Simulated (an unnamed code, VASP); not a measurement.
## One calculation of Si4Ni11, two programs

INCAR

```
SYSTEM = Si4Ni11
PREC = Accurate
ENCUT = 520
EDIFF = 1E-6
ISMEAR = 0
SIGMA = 0.1
LREAL = Auto
LASPH = .True.
NELM = 100
ALGO = Fast
ISIF = 2
LWAVE = .False.
LCHARG = .True.
GGA = PS
LELF = .True.
LVHAR = .True.
NBANDS = 76
```

Contents of KPOINTS:

```
regular mesh
0
Gamma
  6 6 7
  0 0 0
```

POSCAR

```
Si4Ni11
1.0
   -3.4483960000      3.4122230000      3.4496230000
    3.4477440000     -3.4113920000      3.4481390000
    3.4479460000      3.4109410000     -3.4487910000
Si Ni
4 11
Direct
    0.9982639942      0.4980028067      0.4994250113
    0.4998495199      0.9998933717      0.4993615861
    0.4999758121      0.5013012175      0.0010774330
    0.9983047802      0.9997097240      0.0009604573
    0.4925587280      0.2470674348      0.2406519331
    0.0067778808      0.7525723550      0.2607916594
    0.0058273529      0.2469573636      0.7539521496
    0.4914123993      0.7528367290      0.7454523143
    0.7486991282      0.4999821677      0.7506920125
    0.2493267641      0.4992613864      0.2497386305
    0.7488504047      0.9990818978      0.2497366376
    0.7594414468      0.7528731487      0.5078406184
    0.2530948002      0.2468469407      0.5071259430
    0.2445860487      0.7526509562      0.9928853815
    0.7394260600      0.2469274221      0.9933675946
```

Input for the unnamed code:

```yaml
crystal:
  lattice:
    - [-3.448396, 3.412223, 3.449623]
    - [3.447744, -3.411392, 3.448139]
    - [3.447946, 3.410941, -3.448791]
  atoms:
    - { symbol: Si, position: [0.9982639942, 0.4980028067, 0.4994250113] }
    - { symbol: Si, position: [0.4998495199, 0.9998933717, 0.4993615861] }
    - { symbol: Si, position: [0.4999758121, 0.5013012175, 0.001077433] }
    - { symbol: Si, position: [0.9983047802, 0.999709724, 0.0009604573] }
    - { symbol: Ni, position: [0.492558728, 0.2470674348, 0.2406519331] }
    - { symbol: Ni, position: [0.0067778808, 0.752572355, 0.2607916594] }
    - { symbol: Ni, position: [0.0058273529, 0.2469573636, 0.7539521496] }
    - { symbol: Ni, position: [0.4914123993, 0.752836729, 0.7454523143] }
    - { symbol: Ni, position: [0.7486991282, 0.4999821677, 0.7506920125] }
    - { symbol: Ni, position: [0.2493267641, 0.4992613864, 0.2497386305] }
    - { symbol: Ni, position: [0.7488504047, 0.9990818978, 0.2497366376] }
    - { symbol: Ni, position: [0.7594414468, 0.7528731487, 0.5078406184] }
    - { symbol: Ni, position: [0.2530948002, 0.2468469407, 0.507125943] }
    - { symbol: Ni, position: [0.2445860487, 0.7526509562, 0.9928853815] }
    - { symbol: Ni, position: [0.73942606, 0.2469274221, 0.9933675946] }
basis:
  ecutwfc: 420
kpoints:
  mp_grid: { grid: [6, 6, 7] }
hamiltonian:
  xc: pbesol
scf:
  occupations: { method: gaussian, width: 0.1 }
  n_extra_bands: 8
output:
  forces: true
  stress: true
  eigenvalues: true
  populations: true
  dos:
    method: { smearing: { sigma: 0.1, scheme: gaussian } }
    projected: true
    de: 0.02
```

Alike in both runs: task single point; functional PBEsol; k mesh 6 × 6 × 7; occupations gaussian, width 0.1 eV; no spin polarisation.

|  | VASP | unnamed code |
| --- | --- | --- |
| version | VASP 6.6.1 | unnamed code |
| potentials or method | VASP PAW PBE potentials, release 64 (Si, Ni) | scalar-relativistic, plane waves, PAW |
| plane-wave cutoff (eV) | 520 | 420 |
| valence electrons in the cell | 126 | 214 |

The unnamed code gave:

- gap on the k mesh at the Fermi level (eV): none
- pressure (GPa): -0.1
- traceless stress, the component that is largest in VASP (GPa): -0.37
- rms of the force components (eV/Å): 0.019

Question: What did VASP give for the same quantities?

Answer: gap on the k mesh at the Fermi level (eV): none; pressure (GPa): 0.1; traceless stress, the component that is largest in VASP (GPa): -0.42; rms of the force components (eV/Å): 0.023.

VASP's potentials were made for PBE, not for PBEsol. Atom by atom the forces differ by 0.006 eV/Å (rms over components). A gap of «none» marks a metal or a gap that the smearing closes. VASP's potentials hold 126 valence electrons a cell and the unnamed code's 214, so a difference there can come from the potentials and not from the codes.

Cost of the runs:

|  | unnamed code | VASP |
| --- | --- | --- |
| wall time | 96 s | not given |
| run on | 4 threads | 1 core |
| processor | Intel Xeon Platinum 8375C (Ice Lake) | virtual AMD Turin |
| launch command | `dft run input.yaml --threads 4 --pin off --max-ram 9216MiB --backend cpu --events-out ev --progress --plain --runs-dir out` | `mpirun -np 1 vasp_std > vasp.out` |

Each run was timed once on a shared host, so it is rough. A time includes anything else that the run computed. The unnamed code was a development build.
